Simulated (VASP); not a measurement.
# Mg3SnO4 (Im-3m) in VASP: single point with PBE

Aim: the single point of Mg3SnO4 with PBE.

All numbers are computed with VASP 6.6.1; they aren't measurements. Logs are shortened: lines on timing, memory, paths and dates and some standing lists are left out, and cuts for length are marked.

## Step 1: The cell of the first run

It takes space group Im-3m (No. 229, cubic). Conventional cell: a = 5.677 Å, b = 5.677 Å, c = 5.677 Å, α = 90.00°, β = 90.00°, γ = 90.00°. Mg (site symmetry 4/mmm) has 8 O at 2.46 Å and 4 Mg at 2.84 Å and 2 Sn at 2.84 Å within 3.2 Å. Within 3.2 Å of Sn (site symmetry m-3m) lie 8 O at 2.46 Å and 6 Mg at 2.84 Å. Within 3.2 Å of O (site symmetry -3m) lie 6 Mg at 2.46 Å and 2 Sn at 2.46 Å and 6 O at 2.84 Å.

The cell was generated, and may not be a known phase.

## Step 2: Single point, PBE

INCAR

```
SYSTEM = Mg3SnO4
ALGO = Normal
EDIFF = 1E-6
ENCUT = 600
GGA = PE
GGA_COMPAT = .False.
ISIF = 2
ISMEAR = 0
LASPH = .True.
LCHARG = .False.
LREAL = .False.
LWAVE = .False.
NBANDS = 32
NELM = 120
PREC = Accurate
SIGMA = 0.15
```

KPOINTS

```
k-points
0
Gamma
  3 3 3
  0 0 0
```

POSCAR

```
Mg3SnO4
1.0
   -2.8383352004      2.8383352004      2.8383817777
    2.8383352004     -2.8383352004      2.8383817777
    2.8383352004      2.8383352004     -2.8383817777
Mg Sn O
3 1 4
Direct
    0.5000000000      0.0000000000      0.5000000000
    0.0000000000      0.5000000000      0.5000000000
    0.5000000000      0.5000000000      0.0000000000
    0.0000000000      0.0000000000      0.0000000000
    0.5000000000      0.5000000000      0.5000000000
    0.0000000000      0.0000000000      0.5000000000
    0.5000000000      0.0000000000      0.0000000000
    0.0000000000      0.5000000000      0.0000000000
```

Potentials or basis: VASP PAW PBE potentials, release 64 (Mg, Sn_d, O).

Command:

```bash
cat potpaw_PBE.64/Mg/POTCAR potpaw_PBE.64/Sn_d/POTCAR potpaw_PBE.64/O/POTCAR > POTCAR
mpirun -np 1 vasp_std > vasp.out
```

OUTCAR:

```text
SYSTEM = Mg3SnO4
   EDIFF = 1E-6
   ENCUT = 600
   GGA = PE
   ISIF = 2
   ISMEAR = 0
   LASPH = .True.
   LREAL = .False.
   NELM = 120
   PREC = Accurate

 ion  position               nearest neighbor table
   1  0.500  0.000  0.500-   5 2.46   6 2.46   7 2.46   8 2.46   7 2.46   5 2.46   6 2.46   8 2.46
                             3 2.84   3 2.84   4 2.84   4 2.84   2 2.84   2 2.84
   2  0.000  0.500  0.500-   5 2.46   6 2.46   7 2.46   8 2.46   8 2.46   6 2.46   5 2.46   7 2.46
                             4 2.84   3 2.84   3 2.84   4 2.84   1 2.84   1 2.84
   3  0.500  0.500  0.000-   5 2.46   6 2.46   7 2.46   8 2.46   5 2.46   7 2.46   8 2.46   6 2.46
                             1 2.84   1 2.84   2 2.84   2 2.84   4 2.84   4 2.84
   4  0.000  0.000  0.000-   5 2.46   6 2.46   7 2.46   8 2.46   6 2.46   8 2.46   7 2.46   5 2.46
                             2 2.84   1 2.84   1 2.84   2 2.84   3 2.84   3 2.84
   5  0.500  0.500  0.500-   1 2.46   2 2.46   3 2.46   4 2.46   3 2.46   1 2.46   2 2.46   4 2.46

   6  0.000  0.000  0.500-   1 2.46   2 2.46   3 2.46   4 2.46   4 2.46   2 2.46   1 2.46   3 2.46

   7  0.500  0.000  0.000-   1 2.46   2 2.46   3 2.46   4 2.46   1 2.46   3 2.46   4 2.46   2 2.46

   8  0.000  0.500  0.000-   1 2.46   2 2.46   3 2.46   4 2.46   2 2.46   4 2.46   3 2.46   1 2.46

  LATTYP: Found a body centered tetragonal cell.
 ALAT       =     5.6766704008
 C/A-ratio  =     1.0000164101

  Lattice vectors:

 A1 = (  -2.8383352004,   2.8383352004,   2.8383817777)
 A2 = (   2.8383352004,  -2.8383352004,   2.8383817777)
 A3 = (   2.8383352004,   2.8383352004,  -2.8383817777)

Analysis of symmetry for initial positions (statically):
=====================================================================
 Subroutine PRICEL returns:
 Original cell was already a primitive cell.

 Routine SETGRP: Setting up the symmetry group for a
 body centered tetragonal supercell.

 Subroutine GETGRP returns: Found 16 space group operations
 (whereof 16 operations were pure point group operations)
 out of a pool of 16 trial point group operations.

The static configuration has the point symmetry D_4h.

Analysis of symmetry for dynamics (positions and initial velocities):
=====================================================================
 Subroutine PRICEL returns:
 Original cell was already a primitive cell.

 Routine SETGRP: Setting up the symmetry group for a
 body centered tetragonal supercell.

 Subroutine GETGRP returns: Found 16 space group operations
 (whereof 16 operations were pure point group operations)
 out of a pool of 16 trial point group operations.

The dynamic configuration has the point symmetry D_4h.

 Subroutine INISYM returns: Found 16 space group operations
 (whereof 16 operations are pure point group operations),
 and found     1 'primitive' translations

----------------------------------------------------------------------------------------

                                     Primitive cell

  volume of cell :      91.4657

  direct lattice vectors                    reciprocal lattice vectors
    -2.838335200  2.838335200  2.838381778     0.000000000  0.176159602  0.176156712
     2.838335200 -2.838335200  2.838381778     0.176159602  0.000000000  0.176156712
     2.838335200  2.838335200 -2.838381778     0.176159602  0.176159602  0.000000000

  length of vectors
     4.916167668  4.916167668  4.916167668     0.249125255  0.249125255  0.249127299

  position of ions in fractional coordinates (direct lattice)
     0.500000000  0.000000000  0.500000000
     0.000000000  0.500000000  0.500000000
     0.500000000  0.500000000  0.000000000
     0.000000000  0.000000000  0.000000000
     0.500000000  0.500000000  0.500000000
     0.000000000  0.000000000  0.500000000
     0.500000000  1.000000000  0.000000000
     1.000000000  0.500000000  0.000000000

  ion indices of the primitive-cell ions
   primitive index   ion index
                 1           1
                 2           2
                 3           3
                 4           4
                 5           5
                 6           6
                 7           7
                 8           8

----------------------------------------------------------------------------------------

 KPOINTS: k-points

Automatic generation of k-mesh.
 Grid dimensions read from file:
 generate k-points for:    3    3    3

 Generating k-lattice:

  Cartesian coordinates                     Fractional coordinates (reciprocal lattice)
     0.000000000  0.058719867  0.058718904     0.333333333  0.000000000  0.000000000
     0.058719867  0.000000000  0.058718904     0.000000000  0.333333333  0.000000000
     0.058719867  0.058719867  0.000000000     0.000000000  0.000000000  0.333333333

  Length of vectors
     0.083041752  0.083041752  0.083042433

  Shift w.r.t. Gamma in fractional coordinates (k-lattice)
     0.000000000  0.000000000  0.000000000

 Subroutine IBZKPT returns following result:
 ===========================================

 Found      6 irreducible k-points:

 Following reciprocal coordinates:
            Coordinates               Weight
  0.000000  0.000000  0.000000      1.000000
  0.333333 -0.000000  0.000000      8.000000
  0.333333  0.333333  0.000000      8.000000
 -0.333333  0.333333  0.000000      4.000000
 -0.333333  0.333333  0.333333      4.000000
 -0.333333 -0.333333  0.333333      2.000000
   k-points           NKPTS =      6   k-points in BZ     NKDIM =      6   number of bands    NBANDS=     32
   number of dos      NEDOS =    301   number of ions     NIONS =      8
   total plane-waves  NPLWV =  64000
   dimension x,y,z NGX =    40 NGY =   40 NGZ =   40
   dimension x,y,z NGXF=    80 NGYF=   80 NGZF=   80
   ions per type =               3   1   4
   NGX,Y,Z   is equivalent  to a cutoff of  13.53, 13.53, 13.53 a.u.
   NGXF,Y,Z  is equivalent  to a cutoff of  27.05, 27.05, 27.05 a.u.
 SYSTEM =  Mg3SnO4
   PREC   = accura    normal or accurate (medium, high low for compatibility)
   ISTART =      0    job   : 0-new  1-cont  2-samecut
   ICHARG =      2    charge: 1-file 2-atom 10-const
   ISPIN  =      1    spin polarized calculation?
   LNONCOLLINEAR =      F non collinear calculations
   LSORBIT =      F    spin-orbit coupling
   LASPH  =      T    aspherical Exc in radial PAW
   ENCUT  =  600.0 eV  44.10 Ry    6.64 a.u.   9.82  9.82  9.82*2*pi/ulx,y,z
   NELM   =    120;   NELMIN=  2; NELMDL= -5     # of ELM steps
   EDIFF  = 0.1E-05   stopping-criterion for ELM
   LREAL  =      F    real-space projection
   EDIFFG = 0.1E-04   stopping-criterion for IOM
   NSW    =      0    number of steps for IOM
   IBRION =     -1    ionic relax: 0-MD 1-quasi-New 2-CG
   NFREE  =      0    steps in history (QN), initial steepest desc. (CG)
   ISIF   =      2    stress and relaxation
   ISYM   =      2    0-nonsym 1-usesym 2-fastsym
   POTIM  = 0.5000    time-step for ionic-motion
   TEBEG  =    0.0;   TEEND  =   0.0 temperature during run
   PSTRESS=    0.0 pullay stress
   NELECT =      44.0000    total number of electrons
   NUPDOWN=      -1.0000    fix difference up-down
   EMIN   =  10.00;   EMAX   =-10.00  energy-range for DOS
   EFERMI =   0.00;   METHOD = LEGACY
   ISMEAR =     0;   SIGMA  =   0.15  broadening in eV -4-tet -1-fermi 0-gaus
   EFERMI_NEDOS =   21; number of points for ismear=-14 and -15
   IALGO  =     38    algorithm
   IMIX   =      4    mixing-type and parameters
     AMIX     =   0.40;   BMIX     =  1.00
     AMIX_MAG =   1.60;   BMIX_MAG =  1.00
  volume/ion in A,a.u.               =      11.43        77.16
  Fermi-wavevector in a.u.,A,eV,Ry     =   1.282743  2.424033 22.387430  1.645430
  Thomas-Fermi vector in A             =   2.415037
   LORBIT       =      0    0 simple, 1 ext, 2 COOP (PROOUT), +10 PAW based schemes
   GGA     = PE    functional components
   LHFCALC =     F    Hartree Fock is set to
   AEXX    =    0.0000 exact exchange contribution
   IVDW    =     0    specifies the selected vdW correction
   LEPSILON=     F    determine dielectric tensor
   LRPA    =     F    only Hartree local field effects (RPA)
 non-spin polarized calculation
 Gauss-broadening in eV      SIGMA  =   0.15
  energy-cutoff  :      600.00
  volume of cell :       91.47
 maximum number of plane-waves:      3068
   NGX = 19   NGY = 19   NGZ = 19

 number of electron      44.0000005 magnetization

 Free energy of the ion-electron system (eV)
  ---------------------------------------------------
  ext. energy  EPLUGINS =         0.00000000
  ---------------------------------------------------
  free energy    TOTEN  =       -39.45520694 eV

  energy without entropy =      -39.44224849  energy(sigma->0) =      -39.44872771

 E-fermi :   7.2266     XC(G=0): -10.9702

 val. band max:        7.1044706180   @ k =   0.3333   0.3333   0.0000
 cond. band min:       8.8025445964   @ k =  -0.3333   0.3333   0.0000
 fundamental gap:      1.6980739785
 Fermi energy:         7.2265580013

 k-point     1 :       0.0000    0.0000    0.0000
  band No.  band energies     occupation
      1     -14.5368      2.00000
      2     -14.5368      2.00000
      3     -14.5368      2.00000
      4     -14.4935      2.00000
      5     -14.4935      2.00000
      6     -12.5385      2.00000
[... 24 lines left out ...]
     31      14.8874      0.00000
     32      15.0781      0.00000

 k-point     2 :       0.3333   -0.0000    0.0000
  band No.  band energies     occupation
      1     -14.5394      2.00000
      2     -14.5079      2.00000
      3     -14.4947      2.00000
      4     -14.4935      2.00000
      5     -14.4613      2.00000
      6     -12.1316      2.00000
[... 24 lines left out ...]
     31      14.3644      0.00000
     32      15.0074      0.00000

 k-point     3 :       0.3333    0.3333    0.0000
  band No.  band energies     occupation
      1     -14.5253      2.00000
      2     -14.4949      2.00000
      3     -14.4948      2.00000
      4     -14.4657      2.00000
      5     -14.4657      2.00000
      6     -11.5487      2.00000
[... 24 lines left out ...]
     31      14.7588      0.00000
     32      14.7588      0.00000

 k-point     4 :      -0.3333    0.3333    0.0000
  band No.  band energies     occupation
      1     -14.5394      2.00000
      2     -14.5079      2.00000
      3     -14.4947      2.00000
      4     -14.4935      2.00000
      5     -14.4613      2.00000
      6     -12.1316      2.00000
[... 24 lines left out ...]
     31      14.3643      0.00000
     32      15.0083      0.00000

 k-point     5 :      -0.3333    0.3333    0.3333
  band No.  band energies     occupation
      1     -14.4984      2.00000
      2     -14.4969      2.00000
      3     -14.4654      2.00000
      4     -14.4654      2.00000
      5     -14.4605      2.00000
      6     -11.8810      2.00000
[... 24 lines left out ...]
     31      15.4320      0.00000
     32      16.0699      0.00000

 k-point     6 :      -0.3333   -0.3333    0.3333
  band No.  band energies     occupation
      1     -14.4984      2.00000
      2     -14.4969      2.00000
      3     -14.4654      2.00000
      4     -14.4654      2.00000
      5     -14.4606      2.00000
      6     -11.8811      2.00000
[... 24 lines left out ...]
     31      15.4320      0.00000
     32      16.0700      0.00000

------------------------ aborting loop because EDIFF is reached ----------------------------------------

  FORCE on cell =-STRESS in cart. coord.  units (eV):
  Direction    XX          YY          ZZ          XY          YZ          ZX
  --------------------------------------------------------------------------------------
  -------------------------------------------------------------------------------------
  Total       -0.3081898     -0.3081898     -0.3114679      0.0000000     -0.0000000      0.0000000
  in kB       -5.3984705     -5.3984705     -5.4558919      0.0000000     -0.0000000      0.0000000
  external PRESSURE =      -5.4176110 kB  Pullay stress =       0.0000000 kB

 VOLUME and BASIS-vectors are now :
 -----------------------------------------------------------------------------
  energy-cutoff  :      600.00
  volume of cell :       91.47
      direct lattice vectors                 reciprocal lattice vectors
    -2.838335200  2.838335200  2.838381778     0.000000000  0.176159602  0.176156712
     2.838335200 -2.838335200  2.838381778     0.176159602  0.000000000  0.176156712
     2.838335200  2.838335200 -2.838381778     0.176159602  0.176159602  0.000000000

 POSITION                                       TOTAL-FORCE (eV/Angst)
 -----------------------------------------------------------------------------------
      0.00000      2.83834      0.00000         0.000000     -0.000000     -0.000000
      2.83834      0.00000      0.00000        -0.000000      0.000000     -0.000000
      0.00000      0.00000      2.83838        -0.000000     -0.000000      0.000000
      0.00000      0.00000      0.00000        -0.000000      0.000000     -0.000000
      1.41917      1.41917      1.41919         0.000000      0.000000      0.000000
      1.41917      1.41917     -1.41919        -0.000000     -0.000000      0.000000
     -1.41917      1.41917      1.41919        -0.000000      0.000000     -0.000000
      1.41917     -1.41917      1.41919         0.000000      0.000000      0.000000
 -----------------------------------------------------------------------------------
    total drift:                                0.000000     -0.000000      0.000000

  FREE ENERGIE OF THE ION-ELECTRON SYSTEM (eV)
  ---------------------------------------------------
  free  energy   TOTEN  =       -39.4552069387 eV

  energy  without entropy=      -39.4422484883  energy(sigma->0) =      -39.44872771
```

Wall time 58 s (1 thread of Intel Xeon 8481C, shared host); peak memory 0.24 GiB.

What came out:

```
Free energy            : -39.4552 eV
Pressure               : -0.5 GPa
Band gap on the k mesh : zero (bands 22 and 23 overlap by 0.20 eV)
```

Caveat: the k points lie up to 0.52 Å⁻¹ apart; semilocal functionals underestimate gaps, and a narrow one can read as zero; spin-orbit coupling is left out, which moves the levels of the heavy elements.

The gap in the log of VASP goes by the Fermi energy; the results here count the filled bands.